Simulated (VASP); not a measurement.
Wanted: the native input for a VASP 6.6.1 run.

| Quantity | Value |
| --- | --- |
| Task | single point |
| Functional | PBEsol |
| Potentials or basis | VASP PAW PBE potentials, release 64 (Zn, Cu_sv_GW) |
| Cutoff | 820 eV |
| k mesh | 8 × 8 × 4 |
| Occupations | gaussian, width 0.1 eV |
| Spin | no spin polarisation |
| Dipole correction | no |
| Further INCAR settings | ALGO = Normal; EDIFF = 1e-06; NBANDS = 32 |

The structure of ZnCu2 lies in POSCAR:

```
ZnCu2
1.0
    2.5375797794     -0.0115981594     -0.0350591418
   -1.2788341904      2.2156407759      0.0115947868
   -0.0853928702     -0.0166914713      6.3101088236
Zn Cu
1 2
Direct
   -0.0010596068      0.0026753492      0.0094304986
    0.3154329817      0.6279793371      0.6692065146
    0.6658850160      0.3488944076      0.3426438155
```

One way to write it, as run:

INCAR

```
PREC     = Accurate       # precision mode
ENCUT    = 820            # plane-wave cutoff, eV
EDIFF    = 1E-6           # SCF threshold, eV
ISMEAR   = 0              # smearing method
SIGMA    = 0.1            # smearing width, eV
LREAL    = F              # projectors in reciprocal space
LASPH    = T              # aspherical terms in the spheres
NELM     = 120            # most SCF steps
ALGO     = Normal         # electronic algorithm
ISIF     = 2              # what is computed and relaxed
LWAVE    = F              # write WAVECAR
LCHARG   = F              # write CHGCAR
GGA      = PS             # functional
NBANDS   = 32             # bands
GGA_COMPAT= F
```

KPOINTS

```
Automatic mesh
0
Gamma
  8 8 4
```

Potentials or basis: VASP PAW PBE potentials, release 64 (Zn, Cu_sv_GW).

Launch:

```bash
$ cat potpaw_PBE.64/Zn/POTCAR potpaw_PBE.64/Cu_sv_GW/POTCAR > POTCAR
$ mpirun -np 1 vasp_std > vasp.out
```

It gave:

```json
{"Pressure": "1.9 GPa", "Largest force": "0.168 eV/Å", "Band gap on the k mesh": "zero (bands 25 and 26 overlap by 3.35 eV)"}
```

Caveat: the PAW data sets were made with another functional, which shifts forces and pressure a little.

Wall time 5.1 min on 1 thread of AMD EPYC 7R43 64-Core Processor (Zen 3), with other jobs on the host, peak memory 0.39 GiB.
